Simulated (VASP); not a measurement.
# H6C3O2 in VASP: notebook

The runs below take H6C3O2 through single point, relaxation of the atoms, with PBE+D3(BJ).

Program: VASP 6.6.1. These are calculated values, not measurements. Logs are shortened: lines on timing, memory, paths and dates and some standing lists are left out, and cuts for length are marked.

### Step 1. The cell of the first run

The cell holds a disordered packing, 33 atoms: a = 7.997 Å, b = 7.997 Å, c = 7.997 Å, α = 90.00°, β = 90.00°, γ = 90.00°.

### Step 2. Single point, PBE+D3(BJ)

INCAR

```
PREC = Accurate
ENCUT = 520
EDIFF = 1E-6
ISMEAR = -1
SIGMA = 0.05
LREAL = Auto
LASPH = True
NELM = 120
ALGO = Normal
ISIF = 2
LWAVE = False
LCHARG = False
GGA = PE
IVDW = 12
NBANDS = 67
GGA_COMPAT = False
```

KPOINTS

```
Automatic mesh
0
Gamma
  1 1 1
```

POSCAR

```
H6C3O2
1.0
    7.9973950000      0.0000000000      0.0000000000
    0.0000000000      7.9973950000      0.0000000000
    0.0000000000      0.0000000000      7.9973950000
O C H
6 9 18
Direct
    0.4913349910      0.7839677795      0.3457625889
    1.0435648108      0.7776907355      0.1939756633
    0.5222075438      0.2719510541      0.5458902555
    0.7872438463      0.1191012824      0.9703534713
    0.5271966684      0.9374552589      0.8328086833
    0.5803639810      0.3939407770      0.0574312010
    0.5707233418      0.7396158374      0.4482709682
    1.0151180478      0.7993477876      0.3285194742
    0.3954662737      0.2121440794      0.5830648605
    1.0390008246      0.0781629518      0.8256563544
    0.8858384511      0.1965640062      0.8475634879
    0.3128768805      0.7161081827      0.7795163300
    0.4947360984      0.7638362242      0.8560287444
    0.3820369008      0.1943007692      0.1684298450
    0.4312779349      0.3784107200      0.1480106960
    0.7136573847      0.2080802561      1.0044645788
    0.9201871359      0.3157653211      0.8903899332
    0.8163408210      0.2155701950      0.7365398358
    1.1184266877      0.1283292872      0.7216599905
    1.1187768017      0.0901168443      0.9410564315
    1.0286724615     -0.0575062255      0.7956590865
    0.6289673075      0.9689155031      0.8789111955
    0.4831198159      0.7268741884      0.9898473190
    0.5724989200      0.6787210085      0.7921204342
    0.2975468887      0.5813893149      0.7924205319
    0.1995649833      0.7615104668      0.8483012281
    0.2889815996      0.7382528936      0.6540004589
    0.6354069044      0.5010506546      0.0831395723
    0.3176784440      0.4344039528      0.0735864616
    0.4320656914      0.4368047345      0.2648112292
    0.2525822471      0.2019407570      0.2095432325
    0.3778730449      0.1306050283      0.0427889331
    0.4641261311      0.1374197473      0.2570962170
```

Potentials or basis: VASP PAW PBE potentials, release 64 (O, C, H).

Started as:

```console
> cat potpaw_PBE.64/O/POTCAR potpaw_PBE.64/C/POTCAR potpaw_PBE.64/H/POTCAR > POTCAR
> mpirun -np 1 vasp_gam > vasp.out
```

OUTCAR:

```text
PREC = Accurate
   ENCUT = 520
   EDIFF = 1E-6
   ISMEAR = -1
   LREAL = Auto
   LASPH = True
   NELM = 120
   ISIF = 2
   GGA = PE
   IVDW = 12
 IVDW          = 12

 ion  position               nearest neighbor table
   1  0.491  0.784  0.346-   7 1.10
   2  0.044  0.778  0.194-   8 1.11
   3  0.522  0.272  0.546-   9 1.16
   4  0.787  0.119  0.970-  16 0.96  11 1.40
   5  0.527  0.937  0.833-  22 0.93  13 1.42
   6  0.580  0.394  0.057-  28 0.98  15 1.40
   7  0.571  0.740  0.448-   1 1.10
   8  0.015  0.799  0.329-   2 1.11
   9  0.395  0.212  0.583-   3 1.16
  10  0.039  0.078  0.826-  21 1.11  19 1.12  20 1.13  11 1.56
  11  0.886  0.197  0.848-  17 1.05  18 1.06   4 1.40  10 1.56
  12  0.313  0.716  0.780-  27 1.04  25 1.09  26 1.12  13 1.62
  13  0.495  0.764  0.856-  24 1.05  23 1.11   5 1.42  12 1.62
  14  0.382  0.194  0.168-  33 1.07  31 1.09  32 1.13  15 1.53
  15  0.431  0.378  0.148-  30 1.04  29 1.17   6 1.40  14 1.53
  16  0.714  0.208  0.004-   4 0.96
  17  0.920  0.316  0.890-  11 1.05
  18  0.816  0.216  0.737-  11 1.06
  19  0.118  0.128  0.722-  10 1.12
  20  0.119  0.090  0.941-  10 1.13
  21  0.029  0.942  0.796-  10 1.11
[... 10 lines left out ...]
  32  0.378  0.131  0.043-  14 1.13
  33  0.464  0.137  0.257-  14 1.07

  LATTYP: Found a simple cubic cell.
 ALAT       =     7.9973950000

  Lattice vectors:

 A1 = (   7.9973950000,   0.0000000000,   0.0000000000)
 A2 = (   0.0000000000,   7.9973950000,   0.0000000000)
 A3 = (   0.0000000000,   0.0000000000,   7.9973950000)

Analysis of symmetry for initial positions (statically):
=====================================================================
 Subroutine PRICEL returns:
 Original cell was already a primitive cell.

 Routine SETGRP: Setting up the symmetry group for a
 simple cubic supercell.

 Subroutine GETGRP returns: Found  1 space group operations
 (whereof  1 operations were pure point group operations)
 out of a pool of 48 trial point group operations.

The static configuration has the point symmetry C_1 .

Analysis of symmetry for dynamics (positions and initial velocities):
=====================================================================
 Subroutine PRICEL returns:
 Original cell was already a primitive cell.

 Routine SETGRP: Setting up the symmetry group for a
 simple cubic supercell.

 Subroutine GETGRP returns: Found  1 space group operations
 (whereof  1 operations were pure point group operations)
 out of a pool of 48 trial point group operations.

The dynamic configuration has the point symmetry C_1 .

 Subroutine INISYM returns: Found  1 space group operations
 (whereof  1 operations are pure point group operations),
 and found     1 'primitive' translations

----------------------------------------------------------------------------------------

                                     Primitive cell

  volume of cell :     511.5000

  direct lattice vectors                    reciprocal lattice vectors
     7.997395000  0.000000000  0.000000000     0.125040716  0.000000000  0.000000000
     0.000000000  7.997395000  0.000000000     0.000000000  0.125040716  0.000000000
     0.000000000  0.000000000  7.997395000     0.000000000  0.000000000  0.125040716

  length of vectors
     7.997395000  7.997395000  7.997395000     0.125040716  0.125040716  0.125040716

  position of ions in fractional coordinates (direct lattice)
     0.491334991  0.783967780  0.345762589
     0.043564811  0.777690736  0.193975663
     0.522207544  0.271951054  0.545890255
     0.787243846  0.119101282  0.970353471
     0.527196668  0.937455259  0.832808683
     0.580363981  0.393940777  0.057431201
[... 25 lines left out ...]
     0.377873045  0.130605028  0.042788933
     0.464126131  0.137419747  0.257096217

  ion indices of the primitive-cell ions
   primitive index   ion index
                 1           1
                 2           2
                 3           3
                 4           4
                 5           5
                 6           6
[... 25 lines left out ...]
[... 48 lines left out ...]
   TEBEG  =    0.0;   TEEND  =   0.0 temperature during run
   PSTRESS=    0.0 pullay stress
   NELECT =      90.0000    total number of electrons
   NUPDOWN=      -1.0000    fix difference up-down
   EMIN   =  10.00;   EMAX   =-10.00  energy-range for DOS
   EFERMI =   0.00;   METHOD = LEGACY
   ISMEAR =    -1;   SIGMA  =   0.05  broadening in eV -4-tet -1-fermi 0-gaus
   EFERMI_NEDOS =   21; number of points for ismear=-14 and -15
   IALGO  =     38    algorithm
   IMIX   =      4    mixing-type and parameters
     AMIX     =   0.40;   BMIX     =  1.00
     AMIX_MAG =   1.60;   BMIX_MAG =  1.00
  volume/ion in A,a.u.               =      15.50       104.60
  Fermi-wavevector in a.u.,A,eV,Ry     =   0.917361  1.733562 11.450009  0.841552
  Thomas-Fermi vector in A             =   2.042322
   LORBIT       =      0    0 simple, 1 ext, 2 COOP (PROOUT), +10 PAW based schemes
   GGA     = PE    functional components
   LHFCALC =     F    Hartree Fock is set to
   AEXX    =    0.0000 exact exchange contribution
   IVDW    =    12    specifies the selected vdW correction
   LEPSILON=     F    determine dielectric tensor
   LRPA    =     F    only Hartree local field effects (RPA)
 non-spin polarized calculation
  energy-cutoff  :      520.00
  volume of cell :      511.50
 maximum number of plane-waves:      6903
 NGX is ok and might be reduce to    60

 number of electron      90.0000012 magnetization

 Free energy of the ion-electron system (eV)
  ---------------------------------------------------
  ext. energy  EPLUGINS =         0.00000000
  ---------------------------------------------------
  free energy    TOTEN  =      -184.13336605 eV

  energy without entropy =     -184.13336605  energy(sigma->0) =     -184.13336605

 E-fermi :  -2.2075     XC(G=0):  -5.7290

 val. band max:       -3.4222996656   @ k =   0.0000   0.0000   0.0000
 cond. band min:       0.4775212759   @ k =   0.0000   0.0000   0.0000
 fundamental gap:      3.8998209415
 Fermi energy:        -2.2074976810

 k-point     1 :       0.0000    0.0000    0.0000
  band No.  band energies     occupation
      1     -27.4276      2.00000
      2     -27.0253      2.00000
      3     -26.1753      2.00000
      4     -23.6448      2.00000
      5     -22.9995      2.00000
      6     -22.5455      2.00000
[... 49 lines left out ...]
     56       3.7515      0.00000
     57       3.8109      0.00000
 [bands above 57 left out]

------------------------ aborting loop because EDIFF is reached ----------------------------------------

 Edisp (eV)   -1.16164

 E8    (eV) :    -0.2677

  FORCE on cell =-STRESS in cart. coord.  units (eV):
  Direction    XX          YY          ZZ          XY          YZ          ZX
  --------------------------------------------------------------------------------------
  -------------------------------------------------------------------------------------
  Total       2.70531     0.24175    13.05870    -1.16052    -0.98728    -0.06893
  in kB       8.47388     0.75724    40.90390    -3.63512    -3.09247    -0.21590
  external pressure =       16.71 kB  Pullay stress =        0.00 kB

 VOLUME and BASIS-vectors are now :
 -----------------------------------------------------------------------------
  energy-cutoff  :      520.00
  volume of cell :      511.50
      direct lattice vectors                 reciprocal lattice vectors
     7.997395000  0.000000000  0.000000000     0.125040716  0.000000000  0.000000000
     0.000000000  7.997395000  0.000000000     0.000000000  0.125040716  0.000000000
     0.000000000  0.000000000  7.997395000     0.000000000  0.000000000  0.125040716

 POSITION                                       TOTAL-FORCE (eV/Angst)
 -----------------------------------------------------------------------------------
      3.92940      6.26970      2.76520        -3.772848      2.145838     -4.900246
      0.34841      6.21950      1.55130         0.769387     -0.602537     -3.662453
      4.17630      2.17490      4.36570        -1.370983     -0.649642      0.556956
      6.29590      0.95250      7.76030        -0.657893     -0.616531      0.621855
      4.21620      7.49720      6.66030        -2.752614     -1.430956     -1.371966
      4.64140      3.15050      0.45930         1.309905      0.623794     -0.163066
[... 25 lines left out ...]
      3.02200      1.04450      0.34220         0.367912      0.209998      0.850409
      3.71180      1.09900      2.05610         0.344697     -0.850097      0.413890
 -----------------------------------------------------------------------------------
    total drift:                               -0.015332     -0.020835     -0.017925

  FREE ENERGIE OF THE ION-ELECTRON SYSTEM (eV)
  ---------------------------------------------------
  free  energy   TOTEN  =      -185.2950071291 eV

  energy  without entropy=     -185.2950071290  energy(sigma->0) =     -185.29500713
```

Run time: 2.8 min. Hardware: 1 thread of Intel Xeon 8259CL, shared host; peak memory 0.44 GiB.

Results:

* Free energy: -185.2950 eV
* Pressure: 1.7 GPa
* Largest force: 6.546 eV/Å
* Band gap on the k mesh: 3.90 eV
* Dispersion energy per atom: -0.035 eV

Forces in eV/Å, atoms in the order of the input:
```
O   -3.773  2.146 -4.900
O    0.769 -0.603 -3.662
O   -1.371 -0.650  0.557
O   -0.658 -0.617  0.622
O   -2.753 -1.431 -1.372
O    1.310  0.624 -0.163
C    3.835 -2.107  4.857
C   -0.753  0.616  3.647
C    1.481  0.701 -0.397
C    1.319  1.439 -0.365
C    1.525 -3.118 -0.103
C    0.438 -0.245  3.101
C   -3.707  0.539  0.027
C   -0.252  0.954 -1.564
C   -2.883 -0.927 -2.452
H   -1.014  0.423  0.740
H    1.009  1.669  0.551
H   -0.727 -0.021 -1.513
H   -0.249 -0.195  0.474
H   -0.501 -0.241 -0.624
H   -0.894  0.677  0.255
H    2.747  0.868  1.320
H    0.320  0.286 -0.157
H    1.589 -0.622 -0.694
H    0.298 -0.585  0.092
H    0.914  0.308 -0.027
H    0.152  0.846 -2.250
H   -0.343 -0.481 -0.183
H    1.408 -0.162  0.687
H    0.333  0.987  1.722
H   -0.282 -0.441  0.510
H    0.368  0.210  0.850
H    0.345 -0.850  0.414
```

Stress tensor (GPa, compression positive):
```
 0.85 -0.36 -0.02
-0.36  0.08 -0.31
-0.02 -0.31  4.09
```

Levels at points of the mesh, in eV from the valence-band top:
```
           k point  band 43  band 44  band 45  band 46  band 47  band 48
(0.00, 0.00, 0.00)    -0.60    -0.07     0.00     3.90     4.02     4.07
```

Caveat: the k points lie up to 0.79 Å⁻¹ apart; the atoms stand as in a frame of molecular dynamics.

### Step 3. Relaxation of the atoms, PBE+D3(BJ)

INCAR

```
SYSTEM = H6C3O2
PREC = Accurate
ENCUT = 520
EDIFF = 1E-7
ISMEAR = -1
SIGMA = 0.05
LREAL = Auto
LASPH = .TRUE.
NELM = 120
ALGO = Normal
ISIF = 2
LWAVE = .FALSE.
LCHARG = .FALSE.
GGA = PE
IVDW = 12
IBRION = 2
NSW = 35
EDIFFG = -0.3
GGA_COMPAT = .FALSE.
NELMIN = 4
```

KPOINTS

```
Automatic mesh
0
G
  1 1 1
  0 0 0
```

POSCAR

```
H6C3O2
1.0
    7.9973950000      0.0000000000      0.0000000000
    0.0000000000      7.9973950000      0.0000000000
    0.0000000000      0.0000000000      7.9973950000
O C H
6 9 18
Direct
    0.4247926000      0.6944462000      0.4106916000
    0.9921455000      0.7147362000      0.4051518000
    0.5520158000      0.4360447000      0.6423324000
    0.8050739000      0.1118109000      0.8704445000
    0.6077487000      0.8265706000      0.9538414000
    0.4703356000      0.2751041000      0.0008349000
    0.4746199000      0.8288304000      0.4228517000
    0.9107432000      0.7331026000      0.2879934000
    0.4583100000      0.3594668000      0.5645841000
    1.0958266000      0.0768442000      0.8296983000
    0.9309749000      0.1118634000      0.7440317000
    0.3788720000      0.6704280000      0.8506185000
    0.5453393000      0.6600349000      0.9396230000
    0.4480829000      0.0993811000      0.2375758000
    0.4739635000      0.2773230000      0.1791973000
    0.6986082000      0.1342387000      0.8164689000
    0.9359252000      0.2332118000      0.6796576000
    0.9054969000      0.0156160000      0.6492622000
    1.1980312000      0.0752334000      0.7389151000
    1.1213814000      0.1731495000      0.9230167000
    1.0909893000     -0.0441881000      0.8926573000
    0.7148023000      0.8210864000      1.0109447000
    0.5292498000      0.6028366000      1.0635723000
    0.6322528000      0.5809027000      0.8683623000
    0.3242152000      0.5460022000      0.8357592000
    0.2924239000      0.7482049000      0.9221276000
    0.3953047000      0.7262971000      0.7271491000
    0.4868854000      0.3890518000     -0.0378091000
    0.3749945000      0.3584601000      0.2293555000
    0.5942610000      0.3252415000      0.2253089000
    0.4495845000      0.0926602000      0.3741134000
    0.3280813000      0.0524077000      0.1925292000
    0.5470877000      0.0192284000      0.1884874000
```

Potentials or basis: VASP PAW PBE potentials, release 64 (O, C, H).

Started as:

```console
> cat potpaw_PBE.64/O/POTCAR potpaw_PBE.64/C/POTCAR potpaw_PBE.64/H/POTCAR > POTCAR
> mpirun -np 1 vasp_gam > vasp.out
```

Wall time 41 min (1 thread of Intel Xeon 8259CL, shared host); peak memory 0.53 GiB.

It converged, with:

```yaml
Free_energy: -186.2757 eV
Energy_gained_by_relaxing: 18.0 meV/atom
Ionic_steps: 28
Pressure_after_relaxing: 0.1 GPa
Largest_force_after_relaxing: 0.262 eV/Å
Band_gap_on_the_k_mesh: 3.20 eV
Dispersion_energy_per_atom: -0.036 eV
```

Forces in eV/Å, atoms in the order of the input:
```
O    0.067  0.067  0.054
O   -0.004  0.015 -0.009
O    0.124 -0.070 -0.025
O   -0.058  0.080  0.072
O    0.045  0.030 -0.043
O   -0.018 -0.121 -0.117
C   -0.025 -0.020 -0.229
C   -0.008 -0.001 -0.026
C   -0.138 -0.068  0.049
C    0.079 -0.016 -0.126
C   -0.102 -0.003 -0.079
C   -0.121 -0.074  0.049
C    0.155  0.033  0.110
C   -0.046  0.077  0.147
C    0.029 -0.198  0.169
H   -0.100 -0.002  0.108
H    0.016  0.027  0.084
H    0.009 -0.071  0.033
H   -0.015  0.002  0.067
H    0.109 -0.042 -0.019
H    0.078  0.041  0.003
H    0.066  0.092  0.000
H   -0.053  0.039  0.012
H   -0.012  0.036 -0.057
H   -0.030  0.108 -0.014
H   -0.020 -0.013 -0.036
H   -0.091 -0.028  0.077
H    0.063 -0.037 -0.047
H   -0.048  0.061  0.040
H    0.071  0.049  0.012
H    0.023  0.102 -0.082
H   -0.123 -0.033 -0.086
H    0.076 -0.062 -0.094
```

Stress tensor (GPa, compression positive):
```
 0.21 -0.01  0.01
-0.01  0.19  0.09
 0.01  0.09 -0.13
```

The path:
```csv
step,energy change (eV),largest force (eV/Å),pressure (GPa)
1,0.0000,1.5278,0.77
2,1.0581,11.4101,4.24
3,-0.0305,0.9965,1.20
4,-0.0902,1.6679,0.27
5,-0.0985,1.1444,0.51
6,-0.1702,0.9320,0.27
7,-0.2654,1.7902,-0.62
8,-0.3179,0.9124,-0.27
9,-0.3238,1.0396,-0.11
10,-0.3669,0.4722,-0.20
11,-0.3844,0.9965,-0.32
12,-0.4200,0.8096,-0.16
13,-0.4443,1.4523,0.04
14,-0.4724,1.0246,0.21
15,-0.4733,0.7406,0.19
16,-0.4919,0.4618,0.10
17,-0.4992,0.5333,0.00
18,-0.5159,0.6120,0.02
19,-0.5223,0.7486,0.04
20,-0.5347,0.5736,-0.08
21,-0.5417,0.6916,-0.25
22,-0.5528,0.5057,-0.24
23,-0.5604,0.4871,-0.23
24,-0.5697,0.4674,-0.19
25,-0.5778,0.9225,-0.12
26,-0.5843,0.6529,-0.07
27,-0.5912,0.3869,0.05
28,-0.5944,0.2616,0.09
```

Final structure:
```cif
data_structure
_symmetry_space_group_name_H-M 'P 1'
_symmetry_Int_Tables_number 1
_cell_length_a 7.9974
_cell_length_b 7.9974
_cell_length_c 7.9974
_cell_angle_alpha 90.000
_cell_angle_beta 90.000
_cell_angle_gamma 90.000
_cell_volume 511.50
loop_
_atom_site_label
_atom_site_type_symbol
_atom_site_fract_x
_atom_site_fract_y
_atom_site_fract_z
_atom_site_occupancy
O1 O 0.41275 0.70267 0.37530 1
O2 O 0.99030 0.71728 0.40201 1
O3 O 0.57697 0.39803 0.60742 1
O4 O 0.81351 0.12438 0.88010 1
O5 O 0.60336 0.83336 0.95903 1
O6 O 0.46676 0.27734 0.98949 1
C1 C 0.49929 0.76775 0.46909 1
C2 C 0.90852 0.73344 0.28599 1
C3 C 0.44526 0.34834 0.58204 1
C4 C 0.09851 0.07756 0.82722 1
C5 C 0.93209 0.11506 0.74631 1
C6 C 0.37482 0.67498 0.85916 1
C7 C 0.54171 0.66630 0.94710 1
C8 C 0.44543 0.10444 0.23357 1
C9 C 0.47224 0.28049 0.16868 1
H1 H 0.69999 0.12415 0.83663 1
H2 H 0.93668 0.23385 0.67519 1
H3 H 0.89667 0.01648 0.65610 1
H4 H 0.20056 0.07467 0.73516 1
H5 H 0.12674 0.17398 0.92082 1
H6 H 0.09173 0.95565 0.89046 1
H7 H 0.71867 0.83176 0.99763 1
H8 H 0.52788 0.61153 0.07368 1
H9 H 0.63141 0.58673 0.87773 1
H10 H 0.31829 0.55021 0.84486 1
H11 H 0.28877 0.75409 0.93115 1
H12 H 0.39202 0.73165 0.73506 1
H13 H 0.49505 0.38928 0.95197 1
H14 H 0.37482 0.36503 0.21781 1
H15 H 0.59464 0.32764 0.21127 1
H16 H 0.44516 0.10207 0.37132 1
H17 H 0.32475 0.05495 0.19193 1
H18 H 0.54307 0.02047 0.18811 1
```

Levels at points of the mesh, in eV from the valence-band top:
| k point | band 42 | band 43 | band 44 | band 45 | band 46 | band 47 | band 48 | band 49 |
| --- | --- | --- | --- | --- | --- | --- | --- | --- |
| (0.00, 0.00, 0.00) | -1.73 | -0.52 | -0.29 | 0.00 | 3.20 | 3.41 | 3.52 | 3.59 |

Caveat: the k points lie up to 0.79 Å⁻¹ apart; the relaxation stopped at a loose force limit of 0.3 eV/Å, so its end isn't a converged minimum.
